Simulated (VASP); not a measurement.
Here is a VASP 6.6.1 calculation.

INCAR

```
SYSTEM = Ti2O3
ALGO     = Normal         ! electronic algorithm
EDIFF    = 1E-8           ! SCF threshold, eV
ENCUT    = 520            ! plane-wave cutoff, eV
GGA      = PS             ! functional
GGA_COMPAT= .FALSE.      
ISIF     = 2              ! what is computed and relaxed
ISMEAR   = -1             ! smearing method
ISPIN    = 2              ! spin polarisation
LASPH    = .TRUE.         ! aspherical terms in the spheres
LCHARG   = .FALSE.        ! write CHGCAR
LEFG     = .TRUE.       
LMAXMIX  = 4              ! l up to which the mixer works
LORBIT   = 11             ! projections on sites
LREAL    = .FALSE.        ! projectors in reciprocal space
LWAVE    = .FALSE.        ! write WAVECAR
MAGMOM   = 1 1 1 1 0 0 0 0 0 0 ! initial moments
NBANDS   = 57             ! bands
NELM     = 200            ! most SCF steps
PREC     = Accurate       ! precision mode
SIGMA    = 0.02           ! smearing width, eV
```

The input KPOINTS:

```
k-points
0
G
  3 3 3
  0 0 0
```

The input POSCAR:

```
Ti2O3
1.0
    2.5630000000      1.4797487399      4.6260000000
   -2.5630000000      1.4797487399      4.6260000000
    0.0000000000     -2.9594974799      4.6260000000
Ti O
4 6
Direct
    0.3467200000      0.3467200000      0.3467200000
    0.1532800000      0.1532800000      0.1532800000
    0.6532800000      0.6532800000      0.6532800000
    0.8467200000      0.8467200000      0.8467200000
    0.5607000000      0.9393000000      0.2500000000
    0.2500000000      0.5607000000      0.9393000000
    0.9393000000      0.2500000000      0.5607000000
    0.4393000000      0.0607000000      0.7500000000
    0.7500000000      0.4393000000      0.0607000000
    0.0607000000      0.7500000000      0.4393000000
```

Potentials or basis: VASP PAW PBE potentials, release 64 (Ti_sv, O).

The run is started by

```bash
$ cat potpaw_PBE.64/Ti_sv/POTCAR potpaw_PBE.64/O/POTCAR > POTCAR
$ mpirun -np 1 vasp_std > vasp.out
```

(1) Predict the net moment.

(2) Predict the pressure.

(3) Predict the largest force.

(4) Predict the band gap on the k mesh.

Answers

(1) 0.00 μB per cell.

(2) -7.2 GPa.

(3) 0.176 eV/Å.

(4) zero (filled and empty bands overlap).

Caveat: the k points lie up to 0.50 Å⁻¹ apart; without QUAD_EFG the Cq values of the log hold for a quadrupole moment of 1 mb, not for the nuclei; the PAW data sets were made with another functional, which shifts forces and pressure a little; semilocal functionals often make such compounds metallic where correlation or magnetic order opens a gap, which also shifts bond lengths.

Cost: the VASP run behind this (10 atoms in its input) took 3.1 min (wall time) on one MPI rank of AMD EPYC 7R43 (Zen 3). The host was shared, so the time is rough.
